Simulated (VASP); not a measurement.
# Yb: single point with LDA

The system is Yb.

```xyz
1
Lattice="-1.9232 1.9232 1.9232 1.9232 -1.9232 1.9232 1.9232 1.9232 -1.9232" Properties=species:S:1:pos:R:3 pbc="T T T"
Yb    0.0000    0.0000    0.0000
```

This isn't the form of Yb at room conditions, which is fcc.

```yaml
Program: VASP 6.6.1
Task: single point
Functional: LDA
Potentials_or_basis: VASP PAW PBE potentials, release 64 (Yb)
Cutoff: 600 eV
k_mesh: 6 × 6 × 6
Occupations: methfessel-paxton, width 0.1 eV
Spin: no spin polarisation
Dipole_correction: no
Further_INCAR_settings: ALGO = Normal; EDIFF = 1e-06; NBANDS = 18
```

- Pressure: 0.7 GPa
- Band gap on the k mesh: zero (bands 12 and 13 overlap by 0.44 eV)

Levels at points of the mesh, in eV from the Fermi level:
```
           k point  band 10  band 11  band 12  band 13  band 14  band 15
(0.00, 0.00, 0.00)    -0.19    -0.19    -0.14     3.19     3.19     3.19
(0.50, 0.00, 0.00)    -0.23    -0.20    -0.17     1.22     1.64     5.41
(0.50, 0.50, 0.50)    -0.32    -0.18    -0.18    -0.18     6.99     6.99
```

It took 30 s on 1 thread of Intel Xeon 8481C (shared host), peak memory 0.16 GiB.

Caveat: the k points lie up to 0.39 Å⁻¹ apart; the PAW data sets were made with another functional, which shifts forces and pressure a little; spin-orbit coupling is left out, which moves the levels of the heavy elements. Spin polarisation is off, so any magnetic state and its effect on volume and gap are missing.
